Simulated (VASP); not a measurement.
# CrPdN2 (P4/mmm) in VASP: single point with PBE

Aim: the single point of CrPdN2 with PBE.

Program: VASP 6.6.1. These are calculated values, not measurements. Logs are shortened: lines on timing, memory, paths and dates and some standing lists are left out, and cuts for length are marked.

## (1) The cell of the first run

Symmetry: P4/mmm, No. 123, tetragonal system. Conventional cell: a = 2.595 Å, b = 2.595 Å, c = 5.652 Å, α = 90.00°, β = 90.00°, γ = 90.00°. Cr (site symmetry 4/mmm) has 8 N at 2.10 Å and 4 Cr at 2.59 Å and 2 Pd at 2.83 Å within 2.9 Å. Pd (site symmetry 4/mmm) has 8 N at 2.57 Å and 4 Pd at 2.59 Å and 2 Cr at 2.83 Å within 3.4 Å. Within 2.7 Å of N (site symmetry 4mm) lie 5 N at 2.06 to 2.59 Å and 4 Cr at 2.10 Å and 4 Pd at 2.57 Å.

The cell was generated, and may not be a known phase.

## (2) Single point, PBE, collinear spin, ferromagnetic start

INCAR reads:

```
PREC = Accurate ; ENCUT = 600
EDIFF = 1E-6 ; ISMEAR = 0
SIGMA = 0.15 ; LREAL = False
LASPH = True ; NELM = 200
ALGO = Normal ; ISIF = 2
LWAVE = False ; LCHARG = False
ISPIN = 2 ; MAGMOM = 3 0 0 0
LORBIT = 11 ; LMAXMIX = 4
GGA = PE ; NBANDS = 28
GGA_COMPAT = False
```

KPOINTS reads:

```
regular mesh
0
Gamma
  5 5 3
```

POSCAR reads:

```
CrPdN2
1.0
    2.5947796382      0.0000000000      0.0000000000
    0.0000000000      2.5947796382      0.0000000000
    0.0000000000      0.0000000000      5.6518743320
Cr Pd N
1 1 2
Direct
    0.0000000000      0.0000000000      0.0000000000
    0.0000000000      0.0000000000      0.5000000000
    0.5000000000      0.5000000000      0.1824713913
    0.5000000000      0.5000000000      0.8175286087
```

Potentials or basis: VASP PAW PBE potentials, release 64 (Cr_pv, Pd, N).

Launch:

```bash
$ cat potpaw_PBE.64/Cr_pv/POTCAR potpaw_PBE.64/Pd/POTCAR potpaw_PBE.64/N/POTCAR > POTCAR
$ mpirun -np 1 vasp_std > vasp.out
```

OUTCAR:

```text
PREC = Accurate
   ENCUT = 600
   EDIFF = 1E-6
   ISMEAR = 0
   LREAL = False
   LASPH = True
   NELM = 200
   ISIF = 2
   ISPIN = 2
   LORBIT = 11
   GGA = PE

 ion  position               nearest neighbor table
   1  0.000  0.000  0.000-   3 2.10   4 2.10   3 2.10   4 2.10   3 2.10   4 2.10   3 2.10   4 2.10
                             2 2.83   2 2.83
   2  0.000  0.000  0.500-   3 2.57   4 2.57   3 2.57   4 2.57   3 2.57   4 2.57   3 2.57   4 2.57
                             1 2.83   1 2.83
   3  0.500  0.500  0.182-   1 2.10   1 2.10   1 2.10   1 2.10   2 2.57   2 2.57   2 2.57   2 2.57

   4  0.500  0.500  0.818-   1 2.10   1 2.10   1 2.10   1 2.10   2 2.57   2 2.57   2 2.57   2 2.57

  LATTYP: Found a simple tetragonal cell.
 ALAT       =     2.5947796382
 C/A-ratio  =     2.1781712207

  Lattice vectors:

 A1 = (   2.5947796382,   0.0000000000,   0.0000000000)
 A2 = (   0.0000000000,   2.5947796382,   0.0000000000)
 A3 = (   0.0000000000,   0.0000000000,   5.6518743320)

Analysis of symmetry for initial positions (statically):
=====================================================================
 Subroutine PRICEL returns:
 Original cell was already a primitive cell.

 Routine SETGRP: Setting up the symmetry group for a
 simple tetragonal supercell.

 Subroutine GETGRP returns: Found 16 space group operations
 (whereof 16 operations were pure point group operations)
 out of a pool of 16 trial point group operations.

The static configuration has the point symmetry D_4h.

Analysis of symmetry for dynamics (positions and initial velocities):
=====================================================================
 Subroutine PRICEL returns:
 Original cell was already a primitive cell.

 Routine SETGRP: Setting up the symmetry group for a
 simple tetragonal supercell.

 Subroutine GETGRP returns: Found 16 space group operations
 (whereof 16 operations were pure point group operations)
 out of a pool of 16 trial point group operations.

The dynamic configuration has the point symmetry D_4h.

Analysis of structural, dynamic, and magnetic symmetry:
=====================================================================
 Subroutine PRICEL returns:
 Original cell was already a primitive cell.

 Routine SETGRP: Setting up the symmetry group for a
 simple tetragonal supercell.

 Subroutine GETGRP returns: Found 16 space group operations
 (whereof 16 operations were pure point group operations)
 out of a pool of 16 trial point group operations.

The overall configuration has the point symmetry D_4h.

 Subroutine INISYM returns: Found 16 space group operations
 (whereof 16 operations are pure point group operations),
 and found     1 'primitive' translations

----------------------------------------------------------------------------------------

                                     Primitive cell

  volume of cell :      38.0534

  direct lattice vectors                    reciprocal lattice vectors
     2.594779638  0.000000000  0.000000000     0.385389181  0.000000000  0.000000000
     0.000000000  2.594779638  0.000000000     0.000000000  0.385389181  0.000000000
     0.000000000  0.000000000  5.651874332     0.000000000  0.000000000  0.176932455

  length of vectors
     2.594779638  2.594779638  5.651874332     0.385389181  0.385389181  0.176932455

  position of ions in fractional coordinates (direct lattice)
     0.000000000  0.000000000  0.000000000
     0.000000000  0.000000000  0.500000000
     0.500000000  0.500000000  0.182471391
     0.500000000  0.500000000  0.817528609

  ion indices of the primitive-cell ions
   primitive index   ion index
                 1           1
                 2           2
                 3           3
                 4           4

----------------------------------------------------------------------------------------

 KPOINTS: regular mesh

Automatic generation of k-mesh.
 Grid dimensions read from file:
 generate k-points for:    5    5    3

 Generating k-lattice:

  Cartesian coordinates                     Fractional coordinates (reciprocal lattice)
     0.077077836  0.000000000  0.000000000     0.200000000  0.000000000  0.000000000
     0.000000000  0.077077836  0.000000000     0.000000000  0.200000000  0.000000000
     0.000000000  0.000000000  0.058977485     0.000000000  0.000000000  0.333333333

  Length of vectors
     0.077077836  0.077077836  0.058977485

  Shift w.r.t. Gamma in fractional coordinates (k-lattice)
     0.000000000  0.000000000  0.000000000

 Subroutine IBZKPT returns following result:
 ===========================================

 Found     12 irreducible k-points:

 Following reciprocal coordinates:
            Coordinates               Weight
  0.000000  0.000000  0.000000      1.000000
  0.200000  0.000000  0.000000      4.000000
  0.400000  0.000000  0.000000      4.000000
  0.200000  0.200000  0.000000      4.000000
  0.400000  0.200000  0.000000      8.000000
  0.400000  0.400000  0.000000      4.000000
  0.000000  0.000000  0.333333      2.000000
  0.200000  0.000000  0.333333      8.000000
  0.400000  0.000000  0.333333      8.000000
  0.200000  0.200000  0.333333      8.000000
  0.400000  0.200000  0.333333     16.000000
  0.400000  0.400000  0.333333      8.000000
   k-points           NKPTS =     12   k-points in BZ     NKDIM =     12   number of bands    NBANDS=     28
   number of dos      NEDOS =    301   number of ions     NIONS =      4
   total plane-waves  NPLWV =  27648
   dimension x,y,z NGX =    24 NGY =   24 NGZ =   48
   dimension x,y,z NGXF=    48 NGYF=   48 NGZF=   96
   ions per type =               1   1   2
   NGX,Y,Z   is equivalent  to a cutoff of  15.38, 15.38, 14.12 a.u.
   NGXF,Y,Z  is equivalent  to a cutoff of  30.75, 30.75, 28.24 a.u.
 SYSTEM =  unknown system
   PREC   = accura    normal or accurate (medium, high low for compatibility)
   ISTART =      0    job   : 0-new  1-cont  2-samecut
   ICHARG =      2    charge: 1-file 2-atom 10-const
   ISPIN  =      2    spin polarized calculation?
   LNONCOLLINEAR =      F non collinear calculations
   LSORBIT =      F    spin-orbit coupling
   LASPH  =      T    aspherical Exc in radial PAW
   ENCUT  =  600.0 eV  44.10 Ry    6.64 a.u.   5.18  5.18 11.29*2*pi/ulx,y,z
   NELM   =    200;   NELMIN=  2; NELMDL= -5     # of ELM steps
   EDIFF  = 0.1E-05   stopping-criterion for ELM
   LREAL  =      F    real-space projection
   EDIFFG = 0.1E-04   stopping-criterion for IOM
   NSW    =      0    number of steps for IOM
   IBRION =     -1    ionic relax: 0-MD 1-quasi-New 2-CG
   NFREE  =      0    steps in history (QN), initial steepest desc. (CG)
   ISIF   =      2    stress and relaxation
   ISYM   =      2    0-nonsym 1-usesym 2-fastsym
   POTIM  = 0.5000    time-step for ionic-motion
   TEBEG  =    0.0;   TEEND  =   0.0 temperature during run
   PSTRESS=    0.0 pullay stress
   NELECT =      32.0000    total number of electrons
   NUPDOWN=      -1.0000    fix difference up-down
   EMIN   =  10.00;   EMAX   =-10.00  energy-range for DOS
   EFERMI =   0.00;   METHOD = LEGACY
   ISMEAR =     0;   SIGMA  =   0.15  broadening in eV -4-tet -1-fermi 0-gaus
   EFERMI_NEDOS =   21; number of points for ismear=-14 and -15
   IALGO  =     38    algorithm
   IMIX   =      4    mixing-type and parameters
     AMIX     =   0.40;   BMIX     =  1.00
     AMIX_MAG =   1.60;   BMIX_MAG =  1.00
  volume/ion in A,a.u.               =       9.51        64.20
  Fermi-wavevector in a.u.,A,eV,Ry     =   1.545232  2.920065 32.487198  2.387742
  Thomas-Fermi vector in A             =   2.650640
   LORBIT       =     11    0 simple, 1 ext, 2 COOP (PROOUT), +10 PAW based schemes
   GGA     = PE    functional components
   LHFCALC =     F    Hartree Fock is set to
   AEXX    =    0.0000 exact exchange contribution
   IVDW    =     0    specifies the selected vdW correction
   LEPSILON=     F    determine dielectric tensor
   LRPA    =     F    only Hartree local field effects (RPA)
 spin polarized calculation
 Gauss-broadening in eV      SIGMA  =   0.15
  energy-cutoff  :      600.00
  volume of cell :       38.05
 maximum number of plane-waves:      1282
 NGX is ok and might be reduce to    24
   NGX = 11   NGY = 11   NGZ = 23

 number of electron      32.0000003 magnetization      -0.0023478

 number of electron      32.0000004 magnetization       0.2884498

 Free energy of the ion-electron system (eV)
  ---------------------------------------------------
  ext. energy  EPLUGINS =         0.00000000
  ---------------------------------------------------
  free energy    TOTEN  =       -28.56952362 eV

  energy without entropy =      -28.51498365  energy(sigma->0) =      -28.54225364

 E-fermi :   9.8090     XC(G=0): -13.4568

 val. band max:        9.7906436078   @ k =   0.2000   0.2000   0.0000
 cond. band min:       9.8152475152   @ k =   0.2000   0.2000   0.3333
 fundamental gap:      0.0246039074
 Fermi energy:         9.8090253785

 spin component 1

 k-point     1 :       0.0000    0.0000    0.0000
  band No.  band energies     occupation
      1     -33.9300      1.00000
      2     -33.9300      1.00000
      3     -33.9187      1.00000
      4      -7.7522      1.00000
      5      -4.5709      1.00000
      6       1.6537      1.00000
[... 20 lines left out ...]
     27      26.8530      0.00000
     28      26.9146      0.00000

 k-point     2 :       0.2000    0.0000    0.0000
  band No.  band energies     occupation
      1     -34.0836      1.00000
      2     -33.9151      1.00000
      3     -33.8991      1.00000
      4      -7.1395      1.00000
      5      -4.3801      1.00000
      6       2.4143      1.00000
[... 302 lines left out ...]
 k-point    12 :       0.4000    0.4000    0.3333
  band No.  band energies     occupation
      1     -34.2616      1.00000
      2     -34.2545      1.00000
      3     -33.8220      1.00000
      4      -5.4551      1.00000
      5      -2.5783      1.00000
      6       3.2965      1.00000
[... 20 lines left out ...]
     27      23.7559      0.00000
     28      24.4535      0.00000
 Fermi energy:         9.8090253785

 spin component 2

 k-point     1 :       0.0000    0.0000    0.0000
  band No.  band energies     occupation
      1     -33.8940      1.00000
      2     -33.8940      1.00000
      3     -33.8561      1.00000
      4      -7.7249      1.00000
      5      -4.5361      1.00000
      6       1.6904      1.00000
[... 20 lines left out ...]
     27      26.8786      0.00000
     28      26.9514      0.00000

 k-point     2 :       0.2000    0.0000    0.0000
  band No.  band energies     occupation
      1     -34.0478      1.00000
      2     -33.8791      1.00000
      3     -33.8365      1.00000
      4      -7.1115      1.00000
      5      -4.3447      1.00000
      6       2.4514      1.00000
[... 302 lines left out ...]
 k-point    12 :       0.4000    0.4000    0.3333
  band No.  band energies     occupation
      1     -34.2260      1.00000
      2     -34.2189      1.00000
      3     -33.7591      1.00000
      4      -5.4257      1.00000
      5      -2.5394      1.00000
      6       3.3357      1.00000
[... 20 lines left out ...]
     27      23.7848      0.00000
     28      24.4819      0.00000

------------------------ aborting loop because EDIFF is reached ----------------------------------------

  FORCE on cell =-STRESS in cart. coord.  units (eV):
  Direction    XX          YY          ZZ          XY          YZ          ZX
  --------------------------------------------------------------------------------------
  -------------------------------------------------------------------------------------
  Total       -0.1256528     -0.1256528     -0.1988626      0.0000000     -0.0000000     -0.0000000
  in kB       -5.2904075     -5.2904075     -8.3727920      0.0000000     -0.0000000     -0.0000000
  external PRESSURE =      -6.3178690 kB  Pullay stress =       0.0000000 kB

 VOLUME and BASIS-vectors are now :
 -----------------------------------------------------------------------------
  energy-cutoff  :      600.00
  volume of cell :       38.05
      direct lattice vectors                 reciprocal lattice vectors
     2.594779638  0.000000000  0.000000000     0.385389181  0.000000000  0.000000000
     0.000000000  2.594779638  0.000000000     0.000000000  0.385389181  0.000000000
     0.000000000  0.000000000  5.651874332     0.000000000  0.000000000  0.176932455

 POSITION                                       TOTAL-FORCE (eV/Angst)
 -----------------------------------------------------------------------------------
      0.00000      0.00000      0.00000         0.000000     -0.000000      0.000000
      0.00000      0.00000      2.82594         0.000000     -0.000000      0.000000
      1.29739      1.29739      1.03131         0.000000      0.000000      0.015629
      1.29739      1.29739      4.62057        -0.000000      0.000000     -0.015629
 -----------------------------------------------------------------------------------
    total drift:                                0.000000     -0.000000     -0.000000

  FREE ENERGIE OF THE ION-ELECTRON SYSTEM (eV)
  ---------------------------------------------------
  free  energy   TOTEN  =       -28.5695236222 eV

  energy  without entropy=      -28.5149836536  energy(sigma->0) =      -28.54225364

 total charge

# of ion       s       p       d       tot
------------------------------------------
    1        0.323   6.398   4.233  10.953
    2        0.382   0.399   8.569   9.350
    3        1.315   2.237   0.000   3.551
    4        1.315   2.237   0.000   3.551
--------------------------------------------------
tot          3.334  11.271  12.801  27.406

 magnetization (x)

# of ion       s       p       d       tot
------------------------------------------
    1        0.000   0.002   0.042   0.044
    2       -0.001   0.007   0.188   0.195
    3        0.002   0.016   0.000   0.018
    4        0.002   0.016   0.000   0.018
--------------------------------------------------
tot          0.003   0.042   0.230   0.275
```

Run time: 68 s. Hardware: 1 thread of Intel Xeon 8481C, shared host; peak memory 0.2 GiB.

Results:

- Free energy: -28.5695 eV
- Pressure: -0.6 GPa
- Largest force: 0.016 eV/Å
- Net moment: 0.29 μB per cell
- Site moments: Cr +0.04; Pd +0.20; N +0.02 μB
- Valence electrons inside the program's atomic spheres: Cr 10.95; Pd 9.35; N 3.55

Forces in eV/Å, atoms in the order of the input:
```
Cr   0.000  0.000  0.000
Pd   0.000  0.000  0.000
N    0.000  0.000  0.016
N    0.000  0.000 -0.016
```

Stress tensor (GPa, compression positive):
```
-0.53  0.00  0.00
 0.00 -0.53  0.00
 0.00  0.00 -0.84
```

Caveat: the k points lie up to 0.48 Å⁻¹ apart; an empty level that is flat over the whole mesh can mark a ghost state of the potentials, or a narrow d or f band.
